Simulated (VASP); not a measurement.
# TmH2 (Fm-3m) in VASP: single point with r2SCAN

Aim: the single point of TmH2 with r2SCAN.

All numbers are computed with VASP 6.6.1; they aren't measurements. Logs are shortened: lines on timing, memory, paths and dates and some standing lists are left out, and cuts for length are marked.

## (1) The cell of the first run

Symmetry: Fm-3m, No. 225, cubic system. Conventional cell: a = 5.090 Å, b = 5.090 Å, c = 5.090 Å, α = 90.00°, β = 90.00°, γ = 90.00°. Within 2.9 Å of Tm (site symmetry m-3m) lie 8 H at 2.20 Å. Within 2.9 Å of H (site symmetry -43m) lie 4 Tm at 2.20 Å and 6 H at 2.54 Å.

## (2) Single point, r2SCAN, collinear spin, ferromagnetic start

Input file POSCAR:

```
TmH2
1.0
    0.0000000000      2.5450000000      2.5450000000
    2.5450000000      0.0000000000      2.5450000000
    2.5450000000      2.5450000000      0.0000000000
Tm H
1 2
Direct
    0.0000000000      0.0000000000      0.0000000000
    0.2500000000      0.2500000000      0.2500000000
    0.7500000000      0.7500000000      0.7500000000
```

Input file INCAR.step1:

```
SYSTEM = TmH2
PREC = Accurate
ENCUT = 800
ISMEAR = -1
SIGMA = 0.1
LREAL = .FALSE.
LASPH = .TRUE.
NELM = 200
ISPIN = 2
MAGMOM = 2.6 0 0
LMAXMIX = 6
NBANDS = 24
GGA = PE
ALGO = Normal
EDIFF = 1E-5
LWAVE = .TRUE.
LCHARG = .FALSE.
GGA_COMPAT = .FALSE.
```

Input file INCAR.step2:

```
SYSTEM = TmH2
PREC = Accurate
ENCUT = 800
EDIFF = 1E-6
ISMEAR = -1
SIGMA = 0.1
LREAL = .FALSE.
LASPH = .TRUE.
NELM = 200
ALGO = Normal
ISIF = 2
LWAVE = .FALSE.
LCHARG = .FALSE.
ISPIN = 2
MAGMOM = 2.6 0 0
LORBIT = 11
LMAXMIX = 6
METAGGA = R2SCAN
LMIXTAU = .TRUE.
NBANDS = 24
ISTART = 1
GGA_COMPAT = .FALSE.
```

Input file KPOINTS:

```
regular mesh
0
G
  8 8 8
  0 0 0
```

Potentials or basis: VASP PAW PBE potentials, release 64 (Tm, H).

Command:

```console
cat potpaw_PBE.64/Tm/POTCAR potpaw_PBE.64/H/POTCAR > POTCAR
cp INCAR.step1 INCAR
mpirun -np 1 vasp_std > vasp.out
cp INCAR.step2 INCAR
mpirun -np 1 vasp_std > vasp.out
```

OUTCAR:

```text
SYSTEM = TmH2
   PREC = Accurate
   ENCUT = 800
   EDIFF = 1E-6
   ISMEAR = -1
   LREAL = .FALSE.
   LASPH = .TRUE.
   NELM = 200
   ISIF = 2
   ISPIN = 2
   LORBIT = 11
   METAGGA = R2SCAN
   ISTART = 1

 ion  position               nearest neighbor table
   1  0.000  0.000  0.000-   3 2.20   3 2.20   3 2.20   2 2.20   3 2.20   2 2.20   2 2.20   2 2.20

   2  0.250  0.250  0.250-   1 2.20   1 2.20   1 2.20   1 2.20
   3  0.750  0.750  0.750-   1 2.20   1 2.20   1 2.20   1 2.20

  LATTYP: Found a face centered cubic cell.
 ALAT       =     5.0900000000

  Lattice vectors:

 A1 = (   0.0000000000,   2.5450000000,   2.5450000000)
 A2 = (   2.5450000000,   0.0000000000,   2.5450000000)
 A3 = (   2.5450000000,   2.5450000000,   0.0000000000)

Analysis of symmetry for initial positions (statically):
=====================================================================
 Subroutine PRICEL returns:
 Original cell was already a primitive cell.

 Routine SETGRP: Setting up the symmetry group for a
 face centered cubic supercell.

 Subroutine GETGRP returns: Found 48 space group operations
 (whereof 48 operations were pure point group operations)
 out of a pool of 48 trial point group operations.

The static configuration has the point symmetry O_h .

Analysis of symmetry for dynamics (positions and initial velocities):
=====================================================================
 Subroutine PRICEL returns:
 Original cell was already a primitive cell.

 Routine SETGRP: Setting up the symmetry group for a
 face centered cubic supercell.

 Subroutine GETGRP returns: Found 48 space group operations
 (whereof 48 operations were pure point group operations)
 out of a pool of 48 trial point group operations.

The dynamic configuration has the point symmetry O_h .

Analysis of structural, dynamic, and magnetic symmetry:
=====================================================================
 Subroutine PRICEL returns:
 Original cell was already a primitive cell.

 Routine SETGRP: Setting up the symmetry group for a
 face centered cubic supercell.

 Subroutine GETGRP returns: Found 48 space group operations
 (whereof 48 operations were pure point group operations)
 out of a pool of 48 trial point group operations.

The overall configuration has the point symmetry O_h .

 Subroutine INISYM returns: Found 48 space group operations
 (whereof 48 operations are pure point group operations),
 and found     1 'primitive' translations

----------------------------------------------------------------------------------------

                                     Primitive cell

  volume of cell :      32.9681

  direct lattice vectors                    reciprocal lattice vectors
     0.000000000  2.545000000  2.545000000    -0.196463654  0.196463654  0.196463654
     2.545000000  0.000000000  2.545000000     0.196463654 -0.196463654  0.196463654
     2.545000000  2.545000000  0.000000000     0.196463654  0.196463654 -0.196463654

  length of vectors
     3.599173516  3.599173516  3.599173516     0.340285031  0.340285031  0.340285031

  position of ions in fractional coordinates (direct lattice)
     0.000000000  0.000000000  0.000000000
     0.250000000  0.250000000  0.250000000
     0.750000000  0.750000000  0.750000000

  ion indices of the primitive-cell ions
   primitive index   ion index
                 1           1
                 2           2
                 3           3

----------------------------------------------------------------------------------------

 KPOINTS: regular mesh

Automatic generation of k-mesh.
 Grid dimensions read from file:
 generate k-points for:    8    8    8

 Generating k-lattice:

  Cartesian coordinates                     Fractional coordinates (reciprocal lattice)
    -0.024557957  0.024557957  0.024557957     0.125000000  0.000000000  0.000000000
     0.024557957 -0.024557957  0.024557957     0.000000000  0.125000000  0.000000000
     0.024557957  0.024557957 -0.024557957     0.000000000  0.000000000  0.125000000

  Length of vectors
     0.042535629  0.042535629  0.042535629

  Shift w.r.t. Gamma in fractional coordinates (k-lattice)
     0.000000000  0.000000000  0.000000000

 Subroutine IBZKPT returns following result:
 ===========================================

 Found     29 irreducible k-points:

 Following reciprocal coordinates:
            Coordinates               Weight
  0.000000  0.000000  0.000000      1.000000
  0.125000  0.000000  0.000000      8.000000
  0.250000  0.000000  0.000000      8.000000
  0.375000  0.000000  0.000000      8.000000
  0.500000  0.000000  0.000000      4.000000
  0.125000  0.125000  0.000000      6.000000
[... 16 lines left out ...]
  0.500000  0.250000  0.125000     48.000000
 -0.375000  0.250000  0.125000     24.000000
 [... further k-points ...]
   k-points           NKPTS =     29   k-points in BZ     NKDIM =     29   number of bands    NBANDS=     24
   number of dos      NEDOS =    301   number of ions     NIONS =      3
   total plane-waves  NPLWV =  46656
   dimension x,y,z NGX =    36 NGY =   36 NGZ =   36
   dimension x,y,z NGXF=    72 NGYF=   72 NGZF=   72
   ions per type =               1   2
   NGX,Y,Z   is equivalent  to a cutoff of  16.63, 16.63, 16.63 a.u.
   NGXF,Y,Z  is equivalent  to a cutoff of  33.26, 33.26, 33.26 a.u.
 SYSTEM =  TmH2
   PREC   = accura    normal or accurate (medium, high low for compatibility)
   ISTART =      1    job   : 0-new  1-cont  2-samecut
   ICHARG =      0    charge: 1-file 2-atom 10-const
   ISPIN  =      2    spin polarized calculation?
   LNONCOLLINEAR =      F non collinear calculations
   LSORBIT =      F    spin-orbit coupling
   LASPH  =      T    aspherical Exc in radial PAW
   ENCUT  =  800.0 eV  58.80 Ry    7.67 a.u.   8.30  8.30  8.30*2*pi/ulx,y,z
   NELM   =    200;   NELMIN=  2; NELMDL=  0     # of ELM steps
   EDIFF  = 0.1E-05   stopping-criterion for ELM
   LREAL  =      F    real-space projection
   EDIFFG = 0.1E-04   stopping-criterion for IOM
   NSW    =      0    number of steps for IOM
   IBRION =     -1    ionic relax: 0-MD 1-quasi-New 2-CG
   NFREE  =      0    steps in history (QN), initial steepest desc. (CG)
   ISIF   =      2    stress and relaxation
   ISYM   =      2    0-nonsym 1-usesym 2-fastsym
   POTIM  = 0.5000    time-step for ionic-motion
   TEBEG  =    0.0;   TEEND  =   0.0 temperature during run
   PSTRESS=    0.0 pullay stress
   NELECT =      25.0000    total number of electrons
   NUPDOWN=      -1.0000    fix difference up-down
   EMIN   =  10.00;   EMAX   =-10.00  energy-range for DOS
   EFERMI =   0.00;   METHOD = LEGACY
   ISMEAR =    -1;   SIGMA  =   0.10  broadening in eV -4-tet -1-fermi 0-gaus
   EFERMI_NEDOS =   21; number of points for ismear=-14 and -15
   IALGO  =     38    algorithm
   IMIX   =      4    mixing-type and parameters
     AMIX     =   0.40;   BMIX     =  1.00
     AMIX_MAG =   1.60;   BMIX_MAG =  1.00
  volume/ion in A,a.u.               =      10.99        74.16
  Fermi-wavevector in a.u.,A,eV,Ry     =   1.492876  2.821126 30.323012  2.228679
  Thomas-Fermi vector in A             =   2.605348
   LORBIT       =     11    0 simple, 1 ext, 2 COOP (PROOUT), +10 PAW based schemes
   METAGGA = R2SCAN    functional components
   LHFCALC =     F    Hartree Fock is set to
   AEXX    =    0.0000 exact exchange contribution
   IVDW    =     0    specifies the selected vdW correction
   LEPSILON=     F    determine dielectric tensor
   LRPA    =     F    only Hartree local field effects (RPA)
 spin polarized calculation
  energy-cutoff  :      800.00
  volume of cell :       32.97
 maximum number of plane-waves:      1719
 NGX is ok and might be reduce to    36

 number of electron      25.0000001 magnetization       1.4399870

 Free energy of the ion-electron system (eV)
  ---------------------------------------------------
  ext. energy  EPLUGINS =         0.00000000
  ---------------------------------------------------
  free energy    TOTEN  =       -44.61282962 eV

  energy without entropy =      -44.49189599  energy(sigma->0) =      -44.55236281

 E-fermi :   2.4411     XC(G=0): -11.2835

 val. band max:        2.4223242954   @ k =   0.5000   0.5000   0.0000
 cond. band min:       2.4641631091   @ k =   0.5000   0.3750   0.0000
 fundamental gap:      0.0418388137
 Fermi energy:         2.4411332700

 spin component 1

 k-point     1 :       0.0000    0.0000    0.0000
  band No.  band energies     occupation
      1     -50.0209      1.00000
      2     -22.2555      1.00000
      3     -22.2555      1.00000
      4     -22.2554      1.00000
      5      -6.3768      1.00000
      6      -1.5074      1.00000
[... 16 lines left out ...]
     23      24.2666      0.00000
     24      24.2666      0.00000
[... 598 lines left out ...]
      2     -22.7278      1.00000
      3     -22.4729      1.00000
      4     -22.3635      1.00000
      5      -3.1373      1.00000
      6      -1.9969      1.00000
[... 16 lines left out ...]
     23      21.2051      0.00000
     24      22.0446      0.00000

 [... further k-points ...]

 spin component 2

 k-point     1 :       0.0000    0.0000    0.0000
  band No.  band energies     occupation
      1     -49.1987      1.00000
      2     -21.7233      1.00000
      3     -21.7230      1.00000
      4     -21.7230      1.00000
      5      -6.4113      1.00000
      6       0.5075      1.00000
[... 16 lines left out ...]
     23      24.4681      0.00000
     24      24.4681      0.00000
[... 598 lines left out ...]
      2     -22.2290      1.00000
      3     -21.9544      1.00000
      4     -21.8372      1.00000
      5      -3.0768      1.00000
      6      -1.8406      1.00000
[... 16 lines left out ...]
     23      21.1800      0.00000
     24      22.2172      0.00000

 [... further k-points ...]

------------------------ aborting loop because EDIFF is reached ----------------------------------------

  FORCE on cell =-STRESS in cart. coord.  units (eV):
  Direction    XX          YY          ZZ          XY          YZ          ZX
  --------------------------------------------------------------------------------------
  -------------------------------------------------------------------------------------
  Total        0.9027297      0.9027297      0.9027297     -0.0000000     -0.0000000     -0.0000000
  in kB       43.8707415     43.8707415     43.8707415     -0.0000000     -0.0000000     -0.0000000
  external PRESSURE =      43.8707415 kB  Pullay stress =       0.0000000 kB

 VOLUME and BASIS-vectors are now :
 -----------------------------------------------------------------------------
  energy-cutoff  :      800.00
  volume of cell :       32.97
      direct lattice vectors                 reciprocal lattice vectors
     0.000000000  2.545000000  2.545000000    -0.196463654  0.196463654  0.196463654
     2.545000000  0.000000000  2.545000000     0.196463654 -0.196463654  0.196463654
     2.545000000  2.545000000  0.000000000     0.196463654  0.196463654 -0.196463654

 POSITION                                       TOTAL-FORCE (eV/Angst)
 -----------------------------------------------------------------------------------
      0.00000      0.00000      0.00000         0.000000      0.000000      0.000000
      1.27250      1.27250      1.27250         0.000000      0.000000      0.000000
      3.81750      3.81750      3.81750        -0.000000     -0.000000     -0.000000
 -----------------------------------------------------------------------------------
    total drift:                               -0.000000      0.000000      0.000000

  FREE ENERGIE OF THE ION-ELECTRON SYSTEM (eV)
  ---------------------------------------------------
  free  energy   TOTEN  =       -44.6128296207 eV

  energy  without entropy=      -44.4918959920  energy(sigma->0) =      -44.55236281

 total charge

# of ion       s       p       d       f       tot
--------------------------------------------------
    1        2.117   5.991   0.446  12.361  20.915
    2        0.582   0.006   0.000   0.000   0.588
    3        0.582   0.006   0.000   0.000   0.588
--------------------------------------------------
tot          3.281   6.004   0.446  12.361  22.092

 magnetization (x)

# of ion       s       p       d       f       tot
--------------------------------------------------
    1        0.001  -0.033  -0.022   1.525   1.470
    2       -0.000  -0.000   0.000   0.000  -0.000
    3       -0.000  -0.000   0.000   0.000  -0.000
--------------------------------------------------
tot          0.000  -0.034  -0.022   1.525   1.470
```

Run time: 7 min. Hardware: 1 thread of Intel Xeon (Emerald Rapids), shared host; peak memory 0.32 GiB.

What came out:

| Quantity | Value |
| --- | --- |
| Free energy | -44.6128 eV |
| Pressure | 4.4 GPa |
| Net moment | 1.44 μB per cell |
| Site moments | Tm +1.47; H -0.00 μB |
| Valence electrons inside the program's atomic spheres | Tm 20.91; H 0.59 |

Levels at points of the mesh, in eV from the Fermi level:
Spin up:
```tsv
k point	band 11	band 12	band 13	band 14	band 15	band 16
(0.00, 0.00, 0.00)	-1.92	-1.92	-0.33	2.26	2.26	2.26
(0.50, 0.00, 0.00)	-2.02	-2.02	-1.92	2.40	2.40	5.57
(0.50, 0.50, 0.00)	-2.02	-2.02	-1.97	-1.43	7.13	7.13
```
Spin down:
```
           k point  band 8  band 9  band 10  band 11  band 12  band 13  band 14  band 15  band 16  band 17
(0.00, 0.00, 0.00)   -1.46   -1.46    -0.26    -0.26    -0.26     2.10     2.45     2.45     2.45     5.42
(0.50, 0.00, 0.00)   -1.57   -1.45    -0.34    -0.16    -0.16     1.08     2.45     2.45     5.36     7.09
(0.50, 0.50, 0.00)   -1.57   -1.57    -1.56    -0.17    -0.17    -0.02     1.07     7.21     7.45     7.45
```

Caveat: the magnetic or orbital state may not be the lowest; the cell stands under pressure; the PAW data sets were made with another functional, which shifts forces and pressure a little; spin-orbit coupling is left out, which moves the levels of the heavy elements; semilocal functionals describe open f shells poorly, which spoils levels, moments and volumes.
